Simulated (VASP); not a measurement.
# Ti3Sn (P1) in VASP: further runs

Runs on Ti3Sn. Level: LDA. Tasks: single point.

All numbers are computed with VASP 6.6.1; they aren't measurements. Logs are shortened: lines on timing, memory, paths and dates and some standing lists are left out, and cuts for length are marked.

### 1 The cell of the first run

The typed cell holds 4 atoms: a = 4.157 Å, b = 4.157 Å, c = 4.157 Å, α = 90.00°, β = 90.00°, γ = 90.00°.

### 2 Single point, LDA

INCAR reads:

```
  ALGO = Normal
  EDIFF = 1E-6
  ENCUT = 520
  GGA = CA
  ISIF = 2
  ISMEAR = -1
  LASPH = T
  LCHARG = F
  LREAL = F
  LWAVE = F
  NBANDS = 33
  NELM = 100
  PREC = Accurate
  SIGMA = 0.05
```

KPOINTS reads:

```
k-points
0
Gamma
  4 4 4
```

POSCAR reads:

```
Ti3Sn
1.0
    4.1569290000      0.0000000000      0.0000000000
    0.0000000000      4.1569290000      0.0000000000
    0.0000000000      0.0000000000      4.1569290000
Ti Sn
3 1
Direct
    0.4968154526      0.4982708512      0.0132056573
    0.4969860518     -0.0068299644      0.5147065471
    0.0005579657      0.4985747674      0.5145507470
   -0.0030098440     -0.0008019388      0.0143224153
```

Potentials or basis: VASP PAW LDA potentials, release 64 (Ti_sv, Sn_d).

Started as:

```sh
cat potpaw_LDA.64/Ti_sv/POTCAR potpaw_LDA.64/Sn_d/POTCAR > POTCAR
mpirun -np 1 vasp_std > vasp.out
```

OUTCAR:

```text
EDIFF = 1E-6
   ENCUT = 520
   GGA = CA
   ISIF = 2
   ISMEAR = -1
   LASPH = T
   LREAL = F
   NELM = 100
   PREC = Accurate

 ion  position               nearest neighbor table
   1  0.497  0.498  0.013-   2 2.92   4 2.94   4 2.94   4 2.94   4 2.94
   2  0.497  0.993  0.515-   3 2.91   1 2.92   4 2.94   4 2.94   4 2.94   4 2.94
   3  0.001  0.499  0.515-   2 2.91   4 2.94   4 2.94   4 2.94   4 2.94
   4  0.997  0.999  0.014-   1 2.94   3 2.94   1 2.94   3 2.94   2 2.94   2 2.94   3 2.94   2 2.94
                             2 2.94   1 2.94   3 2.94   1 2.94

  LATTYP: Found a simple cubic cell.
 ALAT       =     4.1569290000

  Lattice vectors:

 A1 = (   4.1569290000,   0.0000000000,   0.0000000000)
 A2 = (   0.0000000000,   4.1569290000,   0.0000000000)
 A3 = (   0.0000000000,   0.0000000000,   4.1569290000)

Analysis of symmetry for initial positions (statically):
=====================================================================
 Subroutine PRICEL returns:
 Original cell was already a primitive cell.

 Routine SETGRP: Setting up the symmetry group for a
 simple cubic supercell.

 Subroutine GETGRP returns: Found  1 space group operations
 (whereof  1 operations were pure point group operations)
 out of a pool of 48 trial point group operations.

The static configuration has the point symmetry C_1 .

Analysis of symmetry for dynamics (positions and initial velocities):
=====================================================================
 Subroutine PRICEL returns:
 Original cell was already a primitive cell.

 Routine SETGRP: Setting up the symmetry group for a
 simple cubic supercell.

 Subroutine GETGRP returns: Found  1 space group operations
 (whereof  1 operations were pure point group operations)
 out of a pool of 48 trial point group operations.

The dynamic configuration has the point symmetry C_1 .

 Subroutine INISYM returns: Found  1 space group operations
 (whereof  1 operations are pure point group operations),
 and found     1 'primitive' translations

----------------------------------------------------------------------------------------

                                     Primitive cell

  volume of cell :      71.8320

  direct lattice vectors                    reciprocal lattice vectors
     4.156929000  0.000000000  0.000000000     0.240562203  0.000000000  0.000000000
     0.000000000  4.156929000  0.000000000     0.000000000  0.240562203  0.000000000
     0.000000000  0.000000000  4.156929000     0.000000000  0.000000000  0.240562203

  length of vectors
     4.156929000  4.156929000  4.156929000     0.240562203  0.240562203  0.240562203

  position of ions in fractional coordinates (direct lattice)
     0.496815453  0.498270851  0.013205657
     0.496986052  0.993170036  0.514706547
     0.000557966  0.498574767  0.514550747
     0.996990156  0.999198061  0.014322415

  ion indices of the primitive-cell ions
   primitive index   ion index
                 1           1
                 2           2
                 3           3
                 4           4

----------------------------------------------------------------------------------------

 KPOINTS: k-points

Automatic generation of k-mesh.
 Grid dimensions read from file:
 generate k-points for:    4    4    4

 Generating k-lattice:

  Cartesian coordinates                     Fractional coordinates (reciprocal lattice)
     0.060140551  0.000000000  0.000000000     0.250000000  0.000000000  0.000000000
     0.000000000  0.060140551  0.000000000     0.000000000  0.250000000  0.000000000
     0.000000000  0.000000000  0.060140551     0.000000000  0.000000000  0.250000000

  Length of vectors
     0.060140551  0.060140551  0.060140551

  Shift w.r.t. Gamma in fractional coordinates (k-lattice)
     0.000000000  0.000000000  0.000000000

 Subroutine IBZKPT returns following result:
 ===========================================

 Found     36 irreducible k-points:

 Following reciprocal coordinates:
            Coordinates               Weight
  0.000000  0.000000  0.000000      1.000000
  0.250000  0.000000  0.000000      2.000000
  0.000000  0.250000  0.000000      2.000000
  0.000000  0.000000  0.250000      2.000000
  0.500000  0.000000  0.000000      1.000000
  0.000000  0.500000  0.000000      1.000000
[... 16 lines left out ...]
  0.250000  0.250000  0.250000      2.000000
 -0.250000  0.250000  0.250000      2.000000
 [... further k-points ...]
   k-points           NKPTS =     36   k-points in BZ     NKDIM =     36   number of bands    NBANDS=     33
   number of dos      NEDOS =    301   number of ions     NIONS =      4
   total plane-waves  NPLWV =  32768
   dimension x,y,z NGX =    32 NGY =   32 NGZ =   32
   dimension x,y,z NGXF=    64 NGYF=   64 NGZF=   64
   ions per type =               3   1
   NGX,Y,Z   is equivalent  to a cutoff of  12.80, 12.80, 12.80 a.u.
   NGXF,Y,Z  is equivalent  to a cutoff of  25.60, 25.60, 25.60 a.u.
 SYSTEM =  unknown system
   PREC   = accura    normal or accurate (medium, high low for compatibility)
   ISTART =      0    job   : 0-new  1-cont  2-samecut
   ICHARG =      2    charge: 1-file 2-atom 10-const
   ISPIN  =      1    spin polarized calculation?
   LNONCOLLINEAR =      F non collinear calculations
   LSORBIT =      F    spin-orbit coupling
   LASPH  =      T    aspherical Exc in radial PAW
   ENCUT  =  520.0 eV  38.22 Ry    6.18 a.u.   7.73  7.73  7.73*2*pi/ulx,y,z
   NELM   =    100;   NELMIN=  2; NELMDL= -5     # of ELM steps
   EDIFF  = 0.1E-05   stopping-criterion for ELM
   LREAL  =      F    real-space projection
   EDIFFG = 0.1E-04   stopping-criterion for IOM
   NSW    =      0    number of steps for IOM
   IBRION =     -1    ionic relax: 0-MD 1-quasi-New 2-CG
   NFREE  =      0    steps in history (QN), initial steepest desc. (CG)
   ISIF   =      2    stress and relaxation
   ISYM   =      2    0-nonsym 1-usesym 2-fastsym
   POTIM  = 0.5000    time-step for ionic-motion
   TEBEG  =    0.0;   TEEND  =   0.0 temperature during run
   PSTRESS=    0.0 pullay stress
   NELECT =      50.0000    total number of electrons
   NUPDOWN=      -1.0000    fix difference up-down
   EMIN   =  10.00;   EMAX   =-10.00  energy-range for DOS
   EFERMI =   0.00;   METHOD = LEGACY
   ISMEAR =    -1;   SIGMA  =   0.05  broadening in eV -4-tet -1-fermi 0-gaus
   EFERMI_NEDOS =   21; number of points for ismear=-14 and -15
   IALGO  =     38    algorithm
   IMIX   =      4    mixing-type and parameters
     AMIX     =   0.40;   BMIX     =  1.00
     AMIX_MAG =   1.60;   BMIX_MAG =  1.00
  volume/ion in A,a.u.               =      17.96       121.19
  Fermi-wavevector in a.u.,A,eV,Ry     =   1.450860  2.741728 28.640199  2.104995
  Thomas-Fermi vector in A             =   2.568424
   LORBIT       =      0    0 simple, 1 ext, 2 COOP (PROOUT), +10 PAW based schemes
   GGA     = CA    functional components
   LHFCALC =     F    Hartree Fock is set to
   AEXX    =    0.0000 exact exchange contribution
   IVDW    =     0    specifies the selected vdW correction
   LEPSILON=     F    determine dielectric tensor
   LRPA    =     F    only Hartree local field effects (RPA)
 non-spin polarized calculation
  energy-cutoff  :      520.00
  volume of cell :       71.83
 maximum number of plane-waves:      1956
 NGX is ok and might be reduce to    32
   NGX = 15   NGY = 15   NGZ = 15

 number of electron      49.9999988 magnetization

 Free energy of the ion-electron system (eV)
  ---------------------------------------------------
  ext. energy  EPLUGINS =         0.00000000
  ---------------------------------------------------
  free energy    TOTEN  =       -31.37763666 eV

  energy without entropy =      -31.33488435  energy(sigma->0) =      -31.35626051

 E-fermi :   9.1226     XC(G=0): -11.8943

 val. band max:        9.1192128771   @ k =   0.5000   0.5000   0.2500
 cond. band min:       9.2129433786   @ k =  -0.2500   0.5000   0.2500
 fundamental gap:      0.0937305014
 Fermi energy:         9.1226302441

 k-point     1 :       0.0000    0.0000    0.0000
  band No.  band energies     occupation
      1     -46.9839      2.00000
      2     -46.8706      2.00000
      3     -46.8703      2.00000
      4     -23.7912      2.00000
      5     -23.7909      2.00000
      6     -23.7906      2.00000
[... 25 lines left out ...]
     32      11.8306      0.00000
     33      12.2566      0.00000

 k-point     2 :       0.2500    0.0000    0.0000
  band No.  band energies     occupation
      1     -46.9694      2.00000
      2     -46.8847      2.00000
      3     -46.8703      2.00000
      4     -23.7603      2.00000
      5     -23.7599      2.00000
      6     -23.7514      2.00000
[... 25 lines left out ...]
     32      11.6436      0.00000
     33      11.9128      0.00000

 k-point     3 :       0.0000    0.2500    0.0000
  band No.  band energies     occupation
      1     -46.9694      2.00000
      2     -46.8847      2.00000
      3     -46.8703      2.00000
      4     -23.7603      2.00000
      5     -23.7600      2.00000
      6     -23.7513      2.00000
[... 25 lines left out ...]
     32      11.6429      0.00000
     33      11.9131      0.00000

 k-point     4 :       0.0000    0.0000    0.2500
  band No.  band energies     occupation
      1     -46.9693      2.00000
      2     -46.8850      2.00000
      3     -46.8701      2.00000
      4     -23.7605      2.00000
      5     -23.7597      2.00000
      6     -23.7513      2.00000
[... 25 lines left out ...]
     32      11.6440      0.00000
     33      11.9128      0.00000

 k-point     5 :       0.5000    0.0000    0.0000
  band No.  band energies     occupation
      1     -46.9460      2.00000
      2     -46.9079      2.00000
      3     -46.8701      2.00000
      4     -23.7149      2.00000
      5     -23.7145      2.00000
      6     -23.6996      2.00000
[... 604 lines left out ...]
 k-point    22 :       0.5000    0.0000    0.5000
  band No.  band energies     occupation
      1     -46.9094      2.00000
      2     -46.9079      2.00000
      3     -46.9059      2.00000
      4     -23.8441      2.00000
      5     -23.6622      2.00000
      6     -23.6619      2.00000
[... 25 lines left out ...]
     32      10.9034      0.00000
     33      11.0638      0.00000

 k-point    23 :       0.2500    0.2500    0.2500
  band No.  band energies     occupation
      1     -46.9458      2.00000
      2     -46.8890      2.00000
      3     -46.8888      2.00000
      4     -23.8105      2.00000
      5     -23.7458      2.00000
      6     -23.7455      2.00000
[... 25 lines left out ...]
     32      11.2066      0.00000
     33      11.2101      0.00000

 k-point    24 :      -0.2500    0.2500    0.2500
  band No.  band energies     occupation
      1     -46.9458      2.00000
      2     -46.8891      2.00000
      3     -46.8887      2.00000
      4     -23.8108      2.00000
      5     -23.7456      2.00000
      6     -23.7455      2.00000
[... 25 lines left out ...]
     32      11.2055      0.00000
     33      11.2087      0.00000

 [... further k-points ...]
[... 5 lines left out ...]
  --------------------------------------------------------------------------------------
  -------------------------------------------------------------------------------------
  Total       -3.3641035     -3.3621713     -3.3659599      0.0027653     -0.0010137      0.0005601
  in kB      -75.0346925    -74.9915962    -75.0760999      0.0616785     -0.0226111      0.0124929
  external PRESSURE =     -75.0341295 kB  Pullay stress =       0.0000000 kB

 VOLUME and BASIS-vectors are now :
 -----------------------------------------------------------------------------
  energy-cutoff  :      520.00
  volume of cell :       71.83
      direct lattice vectors                 reciprocal lattice vectors
     4.156929000  0.000000000  0.000000000     0.240562203  0.000000000  0.000000000
     0.000000000  4.156929000  0.000000000     0.000000000  0.240562203  0.000000000
     0.000000000  0.000000000  4.156929000     0.000000000  0.000000000  0.240562203

 POSITION                                       TOTAL-FORCE (eV/Angst)
 -----------------------------------------------------------------------------------
      2.06523      2.07128      0.05489         0.022400     -0.008942      0.019960
      2.06594      4.12854      2.13960         0.016144      0.084068     -0.014123
      0.00232      2.07254      2.13895        -0.054911     -0.020781     -0.008212
      4.14442      4.15360      0.05954         0.016367     -0.054345      0.002376
 -----------------------------------------------------------------------------------
    total drift:                               -0.000693     -0.000384     -0.000482

  FREE ENERGIE OF THE ION-ELECTRON SYSTEM (eV)
  ---------------------------------------------------
  free  energy   TOTEN  =       -31.3776366643 eV

  energy  without entropy=      -31.3348843525  energy(sigma->0) =      -31.35626051
```

Run time: 42 s. Hardware: 1 thread of Intel Xeon Platinum 8375C at 2.90GHz (Ice Lake), shared host; peak memory 0.2 GiB.

What came out:

```
Free energy            : -31.3776 eV
Pressure               : -7.5 GPa
Largest force          : 0.087 eV/Å
Band gap on the k mesh : zero (band 25 reaches 9.60 eV, above the bottom of band 26 at 8.79 eV)
```

Forces in eV/Å, atoms in the order of the input:
```
Ti   0.022 -0.009  0.020
Ti   0.016  0.084 -0.014
Ti  -0.055 -0.021 -0.008
Sn   0.016 -0.054  0.002
```

Caveat: the k points lie up to 0.38 Å⁻¹ apart; spin-orbit coupling is left out, which moves the levels of the heavy elements.

### 3 Single point, LDA

INCAR reads:

```
PREC = Accurate ; ENCUT = 520
EDIFF = 1E-7 ; ISMEAR = -1
SIGMA = 0.05 ; LREAL = False
LASPH = True ; NELM = 100
ALGO = Normal ; ISIF = 2
LWAVE = False ; LCHARG = False
NBANDS = 33
```

KPOINTS reads:

```
regular mesh
0
Gamma
  4 4 4
```

POSCAR reads:

```
Ti3Sn
1.0
    4.1569290000      0.0000000000      0.0000000000
    0.0000000000      4.1569290000      0.0000000000
    0.0000000000      0.0000000000      4.1569290000
Ti Sn
3 1
Direct
    0.4972892499      0.4973853442      0.0135828962
    0.4970978521     -0.0052918495      0.5146096290
   -0.0004619737      0.4968265614      0.5149173016
   -0.0025755377      0.0002936953      0.0136755660
```

Potentials or basis: VASP PAW LDA potentials, release 64 (Ti_sv, Sn_d).

Started as:

```sh
cat potpaw_LDA.64/Ti_sv/POTCAR potpaw_LDA.64/Sn_d/POTCAR > POTCAR
mpirun -np 1 vasp_std > vasp.out
```

It took 47 s on 1 thread of Intel Xeon Platinum 8375C at 2.90GHz (Ice Lake), shared host; peak memory 0.2 GiB.

The run converged. Its results:

```
Free energy            : -31.3778 eV
Pressure               : -7.5 GPa
Largest force          : 0.123 eV/Å
Band gap on the k mesh : zero (band 25 reaches 9.60 eV, above the bottom of band 26 at 8.79 eV)
```

Forces in eV/Å, atoms in the order of the input:
```
Ti   0.011  0.022  0.012
Ti   0.019  0.054 -0.015
Ti  -0.034  0.044 -0.027
Sn   0.005 -0.119  0.030
```

Levels at points of the mesh, in eV from the Fermi level:
| k point | band 22 | band 23 | band 24 | band 25 | band 26 | band 27 | band 28 | band 29 |
| --- | --- | --- | --- | --- | --- | --- | --- | --- |
| (0.00, 0.00, 0.00) | -1.10 | -1.10 | -1.10 | -0.34 | -0.34 | -0.34 | 1.49 | 1.49 |
| (0.50, 0.00, 0.00) | -1.82 | -0.67 | -0.50 | 0.39 | 0.39 | 0.56 | 0.83 | 1.55 |
| (0.00, 0.50, 0.00) | -1.82 | -0.67 | -0.50 | 0.39 | 0.39 | 0.56 | 0.83 | 1.55 |
| (0.00, 0.00, 0.50) | -1.82 | -0.67 | -0.50 | 0.39 | 0.39 | 0.56 | 0.82 | 1.54 |
| (0.50, 0.50, 0.00) | -1.48 | -0.43 | -0.35 | -0.35 | 0.55 | 0.55 | 1.30 | 1.32 |
| (0.00, 0.50, 0.50) | -1.48 | -0.43 | -0.35 | -0.35 | 0.55 | 0.55 | 1.30 | 1.32 |
| (0.50, 0.00, 0.50) | -1.48 | -0.43 | -0.35 | -0.35 | 0.55 | 0.55 | 1.30 | 1.32 |
| (0.50, 0.50, 0.50) | -1.92 | -1.92 | -1.92 | 0.47 | 0.47 | 0.47 | 0.72 | 1.54 |

Caveat: the k points lie up to 0.38 Å⁻¹ apart; spin-orbit coupling is left out, which moves the levels of the heavy elements.
